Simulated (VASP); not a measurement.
# GaN (Fm-3m) in VASP: G0W0 quasiparticle levels with LDA

Aim: the G0W0 quasiparticle levels of GaN with LDA.

Everything below comes from runs of VASP 6.6.1. Logs are shortened: lines on timing, memory, paths and dates and some standing lists are left out, and cuts for length are marked.

### 1 The cell of the first run

The structure is cubic, space group Fm-3m (No. 225). Conventional cell: a = 4.270 Å, b = 4.270 Å, c = 4.270 Å, α = 90.00°, β = 90.00°, γ = 90.00°. Ga (site symmetry m-3m) has 6 N at 2.14 Å within 2.8 Å. Within 2.8 Å of N (site symmetry m-3m) lie 6 Ga at 2.14 Å.

### 2 G0W0 quasiparticle levels, LDA

Input file POSCAR:

```
GaN
1.0
    3.0196780000      0.0000000000      0.0000000000
    1.5098390000      2.6151178592      0.0000000000
    1.5098390000      0.8717059531      2.4655567625
Ga N
1 1
Direct
    0.0000000000      0.0000000000      0.0000000000
    0.5000000000      0.5000000000      0.5000000000
```

Input file INCAR.step1:

```
SYSTEM = GaN
  ALGO = Normal
  EDIFF = 1E-8
  ENCUT = 500
  ISMEAR = 0
  LASPH = .TRUE.
  LCHARG = .FALSE.
  LREAL = .FALSE.
  LWAVE = .TRUE.
  NELM = 80
  PREC = Accurate
  SIGMA = 0.01
```

Input file INCAR.step2:

```
SYSTEM = GaN
  ALGO = Exact
  EDIFF = 1E-8
  ENCUT = 500
  ISMEAR = 0
  ISTART = 1
  LASPH = .TRUE.
  LCHARG = .FALSE.
  LOPTICS = .TRUE.
  LREAL = .FALSE.
  LWAVE = .TRUE.
  NBANDS = 49
  NELM = 1
  PREC = Accurate
  SIGMA = 0.01
```

Input file INCAR.step3:

```
SYSTEM = GaN
  ALGO = EVGW0
  EDIFF = 1E-8
  ENCUT = 500
  ENCUTGW = 120.0
  ISMEAR = 0
  ISTART = 1
  LASPH = .TRUE.
  LCHARG = .FALSE.
  LREAL = .FALSE.
  LWAVE = .FALSE.
  NBANDS = 49
  NBANDSGW = 17
  NELMGW = 1
  NOMEGA = 48
  PREC = Accurate
  PRECFOCK = Fast
  SIGMA = 0.01
```

Input file KPOINTS:

```
k-points
0
G
  5 5 5
  0 0 0
```

Potentials or basis: VASP PAW LDA potentials, release 64 (Ga_d_GW, N_GW).

Started as:

```sh
$ cat potpaw_LDA.64/Ga_d_GW/POTCAR potpaw_LDA.64/N_GW/POTCAR > POTCAR
$ cp INCAR.step1 INCAR
$ mpirun -np 1 vasp_std > vasp.out
$ cp INCAR.step2 INCAR
$ mpirun -np 1 vasp_std > vasp.out
$ cp INCAR.step3 INCAR
$ mpirun -np 1 vasp_std > vasp.out
```

OUTCAR:

```text
SYSTEM = GaN
   EDIFF = 1E-8
   ENCUT = 500
   ENCUTGW = 120.0
   ISMEAR = 0
   ISTART = 1
   LASPH = .TRUE.
   LREAL = .FALSE.
   NELMGW = 1
   PREC = Accurate
   PRECFOCK = Fast

 ion  position               nearest neighbor table
   1  0.000  0.000  0.000-   2 2.14   2 2.14   2 2.14   2 2.14   2 2.14   2 2.14
   2  0.500  0.500  0.500-   1 2.14   1 2.14   1 2.14   1 2.14   1 2.14   1 2.14

  LATTYP: Found a face centered cubic cell.
 ALAT       =     4.2704695815

  Lattice vectors:

 A1 = (   3.0196780000,   0.0000000000,   0.0000000000)
 A2 = (   1.5098390000,   2.6151178592,   0.0000000000)
 A3 = (   1.5098390000,   0.8717059531,   2.4655567625)

Analysis of symmetry for initial positions (statically):
=====================================================================
 Subroutine PRICEL returns:
 Original cell was already a primitive cell.

 Routine SETGRP: Setting up the symmetry group for a
 face centered cubic supercell.

 Subroutine GETGRP returns: Found 48 space group operations
 (whereof 48 operations were pure point group operations)
 out of a pool of 48 trial point group operations.

The static configuration has the point symmetry O_h .

Analysis of symmetry for dynamics (positions and initial velocities):
=====================================================================
 Subroutine PRICEL returns:
 Original cell was already a primitive cell.

 Routine SETGRP: Setting up the symmetry group for a
 face centered cubic supercell.

 Subroutine GETGRP returns: Found 48 space group operations
 (whereof 48 operations were pure point group operations)
 out of a pool of 48 trial point group operations.

The dynamic configuration has the point symmetry O_h .

 Subroutine INISYM returns: Found 48 space group operations
 (whereof 48 operations are pure point group operations),
 and found     1 'primitive' translations

----------------------------------------------------------------------------------------

                                     Primitive cell

  volume of cell :      19.4700

  direct lattice vectors                    reciprocal lattice vectors
     3.019678000  0.000000000  0.000000000     0.331161137 -0.191195972 -0.135195968
     1.509839000  2.615117859  0.000000000     0.000000000  0.382391943 -0.135195968
     1.509839000  0.871705953  2.465556762     0.000000000  0.000000000  0.405587904

  length of vectors
     3.019678000  3.019678000  3.019678000     0.405587904  0.405587904  0.405587904

  position of ions in fractional coordinates (direct lattice)
     0.000000000  0.000000000  0.000000000
     0.500000000  0.500000000  0.500000000

  ion indices of the primitive-cell ions
   primitive index   ion index
                 1           1
                 2           2

----------------------------------------------------------------------------------------

 KPOINTS: k-points

Automatic generation of k-mesh.
 Grid dimensions read from file:
 generate k-points for:    5    5    5

 Generating k-lattice:

  Cartesian coordinates                     Fractional coordinates (reciprocal lattice)
     0.066232227 -0.038239194 -0.027039194     0.200000000  0.000000000  0.000000000
     0.000000000  0.076478389 -0.027039194     0.000000000  0.200000000  0.000000000
     0.000000000  0.000000000  0.081117581     0.000000000  0.000000000  0.200000000

  Length of vectors
     0.081117581  0.081117581  0.081117581

  Shift w.r.t. Gamma in fractional coordinates (k-lattice)
     0.000000000  0.000000000  0.000000000

 Subroutine IBZKPT returns following result:
 ===========================================

 Found     10 irreducible k-points:

 Following reciprocal coordinates:
            Coordinates               Weight
  0.000000  0.000000  0.000000      1.000000
  0.200000  0.000000  0.000000      8.000000
  0.400000  0.000000  0.000000      8.000000
  0.200000  0.200000  0.000000      6.000000
  0.400000  0.200000  0.000000     24.000000
 -0.400000  0.200000 -0.000000     24.000000
 -0.200000  0.200000 -0.000000     12.000000
  0.400000  0.400000  0.000000      6.000000
 -0.400000  0.400000 -0.000000     12.000000
 -0.400000  0.400000  0.200000     24.000000
   k-points           NKPTS =     10   k-points in BZ     NKDIM =    125   number of bands    NBANDS=     49
   number of dos      NEDOS =    301   number of ions     NIONS =      2
   total plane-waves  NPLWV =  13824
   dimension x,y,z NGX =    24 NGY =   24 NGZ =   24
   dimension x,y,z NGXF=    48 NGYF=   48 NGZF=   48
   ions per type =               1   1
   NGX,Y,Z   is equivalent  to a cutoff of  13.21, 13.21, 13.21 a.u.
   NGXF,Y,Z  is equivalent  to a cutoff of  26.43, 26.43, 26.43 a.u.
 SYSTEM =  GaN
   PREC   = accura    normal or accurate (medium, high low for compatibility)
   ISTART =      1    job   : 0-new  1-cont  2-samecut
   ICHARG =      0    charge: 1-file 2-atom 10-const
   ISPIN  =      1    spin polarized calculation?
   LNONCOLLINEAR =      F non collinear calculations
   LSORBIT =      F    spin-orbit coupling
   LASPH  =      T    aspherical Exc in radial PAW
   ENCUT  =  500.0 eV  36.75 Ry    6.06 a.u.   5.51  5.51  5.51*2*pi/ulx,y,z
   NELM   =     60;   NELMIN=  2; NELMDL=  0     # of ELM steps
   EDIFF  = 0.1E-07   stopping-criterion for ELM
   LREAL  =      F    real-space projection
   EDIFFG = 0.1E-06   stopping-criterion for IOM
   NSW    =      0    number of steps for IOM
   IBRION =     -1    ionic relax: 0-MD 1-quasi-New 2-CG
   NFREE  =      0    steps in history (QN), initial steepest desc. (CG)
   ISIF   =      0    stress and relaxation
   ISYM   =      3    0-nonsym 1-usesym 2-fastsym
   POTIM  = 0.5000    time-step for ionic-motion
   TEBEG  =    0.0;   TEEND  =   0.0 temperature during run
   PSTRESS=    0.0 pullay stress
   NELECT =      18.0000    total number of electrons
   NUPDOWN=      -1.0000    fix difference up-down
   EMIN   =  10.00;   EMAX   =-10.00  energy-range for DOS
   EFERMI =   0.00;   METHOD = LEGACY
   ISMEAR =     0;   SIGMA  =   0.01  broadening in eV -4-tet -1-fermi 0-gaus
   EFERMI_NEDOS =   21; number of points for ismear=-14 and -15
   IALGO  =     38    algorithm
   IMIX   =      4    mixing-type and parameters
     AMIX     =   0.40;   BMIX     =  1.00
     AMIX_MAG =   1.60;   BMIX_MAG =  1.00
  volume/ion in A,a.u.               =       9.74        65.70
  Fermi-wavevector in a.u.,A,eV,Ry     =   1.594814  3.013761 34.605488  2.543432
  Thomas-Fermi vector in A             =   2.692830
   LORBIT       =      0    0 simple, 1 ext, 2 COOP (PROOUT), +10 PAW based schemes
   GGA     = CA    functional components
   LHFCALC =     T    Hartree Fock is set to
   PRECFOCK=fast      Normal, Fast or Accurate (Low or Medium for compatibility)
   ENCUT4O =  -1.0   cutoff for four orbital integrals eV
   NKREDX  =     1    reduce k-point grid by
   NKREDY  =     1    reduce k-point grid by
   NKREDZ  =     1    reduce k-point grid by
   AEXX    =    1.0000 exact exchange contribution
   HFSCREEN=    0.0000 screening length (either q_TF or 0.3 A-1)
   HFSCREENC=   0.0000 screening length for correlation (either q_TF or 0.3 A-1)
   ENCUTFOCK=  -1.0 apply spherical cutoff to Coloumb kernel
   IVDW    =     0    specifies the selected vdW correction
   LEPSILON=     F    determine dielectric tensor
   LRPA    =     F    only Hartree local field effects (RPA)
   LRPAFORCE           =     F    calculate RPA forces
   ENCUTGW             = 120.0    cutoff for response function in eV
   ENCUTGWSOFT         =  96.0    soft cutoff for Coulomb kernel in GW response function in eV
   ENCUTLF             =  -1.0    cutoff for local field effects
   NELMGW              =     1    number of iterations in solving QP/BSE equation
   NELMHF              =     1    number of iterations in the inner HF iteration
   NKREDLFX            =     1    NKREDLFY  =   1   NKREDLFZ  =   1
 non-spin polarized calculation
 Gauss-broadening in eV      SIGMA  =   0.01
  energy-cutoff  :      500.00
  volume of cell :       19.47
 maximum number of plane-waves:       531
 NGX is ok and might be reduce to    24
  NGX = 14; NGY = 14; NGZ = 14
   NGX = 11   NGY = 11   NGZ = 11
 maximum number of plane-waves:        62
 NGX is ok and might be reduce to    14

 QP shifts <psi_nk| G(iteration)W_0 |psi_nk>: iteration 1
 for sc-GW calculations column KS-energies equals QP-energies in previous step
 and V_xc(KS)=  KS-energies - (<T + V_ion + V_H > + <T+V_H+V_ion>^1  + <V_x>^1)

 k-point   1 :       0.0000    0.0000    0.0000
  band No.  KS-energies  QP-energies   sigma(KS)   V_xc(KS)     V^pw_x(r,r')   Z            occupation Imag(sigma)

      1      -9.8070     -10.4175     -15.3848     -14.4985     -24.0699       0.6889       2.0000       1.4780
      2      -7.1268      -9.9122     -25.6594     -21.8217     -34.9706       0.7258       2.0000       0.2584
      3      -7.1268      -9.9122     -25.6594     -21.8217     -34.9706       0.7258       2.0000       0.2584
      4      -7.1268      -9.9122     -25.6594     -21.8217     -34.9706       0.7258       2.0000       0.2584
      5      -7.0363      -9.8887     -25.9284     -22.0024     -35.4146       0.7265       2.0000       0.3105
      6      -7.0363      -9.8887     -25.9284     -22.0024     -35.4146       0.7265       2.0000       0.3105
[... 9 lines left out ...]
     16      22.1424      23.3909     -11.6220     -13.2632      -4.5537       0.7607       0.0000      -0.6057
     17      22.9372      23.5653      -8.8248      -9.6224      -2.4940       0.7874       0.0000      -0.3655

 k-point   2 :       0.2000    0.0000    0.0000
  band No.  KS-energies  QP-energies   sigma(KS)   V_xc(KS)     V^pw_x(r,r')   Z            occupation Imag(sigma)

      1      -9.0604      -9.6706     -15.6151     -14.7252     -24.1437       0.6857       2.0000       1.3747
      2      -7.1469      -9.9092     -25.5432     -21.7353     -34.8409       0.7254       2.0000       0.2681
      3      -7.1351      -9.9293     -25.6941     -21.8391     -35.0968       0.7248       2.0000       0.2939
      4      -7.1351      -9.9293     -25.6941     -21.8391     -35.0968       0.7248       2.0000       0.2939
      5      -7.0335      -9.8579     -25.8516     -21.9643     -35.2571       0.7266       2.0000       0.2836
      6      -7.0335      -9.8579     -25.8516     -21.9643     -35.2571       0.7266       2.0000       0.2836
[... 9 lines left out ...]
     16      23.6076      24.5338     -11.4441     -12.6095      -5.5143       0.7948       0.0000      -0.4412
     17      29.5087      30.4309     -10.1015     -11.2490      -3.3370       0.8037       0.0000      -0.8685

 k-point   3 :       0.4000    0.0000    0.0000
  band No.  KS-energies  QP-energies   sigma(KS)   V_xc(KS)     V^pw_x(r,r')   Z            occupation Imag(sigma)
[... 127 lines left out ...]
      1      -8.3751     -10.3347     -22.3217     -19.5079     -31.7122       0.6965       2.0000       0.6592
      2      -7.2406      -9.9824     -25.3832     -21.5983     -34.6534       0.7244       2.0000       0.2694
      3      -7.0173      -9.8590     -25.9056     -21.9981     -35.4087       0.7272       2.0000       0.3212
      4      -6.9494      -9.7506     -25.8256     -21.9695     -35.1554       0.7264       2.0000       0.2630
      5      -6.8882      -9.7196     -25.9884     -22.1006     -35.3405       0.7283       2.0000       0.2547
      6      -4.0864      -5.5453     -21.3264     -19.3357     -29.6097       0.7329       2.0000       0.6763
[... 9 lines left out ...]
     16      32.4121      33.7303     -10.9702     -12.6006      -3.7880       0.8086       0.0000      -1.3079
     17      34.2026      35.7484     -12.8580     -14.7142      -5.3440       0.8328       0.0000      -1.7894

 k-point  10 :      -0.4000    0.4000    0.2000
  band No.  KS-energies  QP-energies   sigma(KS)   V_xc(KS)     V^pw_x(r,r')   Z            occupation Imag(sigma)

      1      -8.2075     -10.1696     -22.3367     -19.5241     -31.6824       0.6977       2.0000       0.6543
      2      -7.1706      -9.9272     -25.4817     -21.6821     -34.7659       0.7255       2.0000       0.2686
      3      -7.1242      -9.9028     -25.6243     -21.7913     -35.0407       0.7249       2.0000       0.3137
      4      -7.0319      -9.8240     -25.7186     -21.8733     -35.0949       0.7261       2.0000       0.2908
      5      -6.8974      -9.7243     -25.9696     -22.0849     -35.3195       0.7277       2.0000       0.2556
      6      -4.7102      -6.1449     -20.7689     -18.7971     -29.0417       0.7276       2.0000       0.7150
[... 9 lines left out ...]
     16      33.4192      34.7020     -10.5811     -12.1512      -3.6151       0.8170       0.0000      -1.2227
     17      34.0726      35.6901     -12.6334     -14.5730      -5.6148       0.8339       0.0000      -1.5337
```

Wall time 1.9 min (1 thread of Intel Xeon Platinum 8259CL at 2.50GHz (Skylake/Cascade Lake), shared host); peak memory 0.21 GiB.

What came out:

```yaml
Band_gap_on_the_k_mesh_mean-field_level: 0.95 eV, indirect (least direct gap 2.43 eV)
Quasiparticle_gap: 1.98 eV
Least_direct_quasiparticle_gap: 3.31 eV
```

Caveat: the k points lie up to 0.51 Å⁻¹ apart; bands, screening cutoff and mesh are small and nothing is extrapolated, so the quasiparticle values aren't converged.
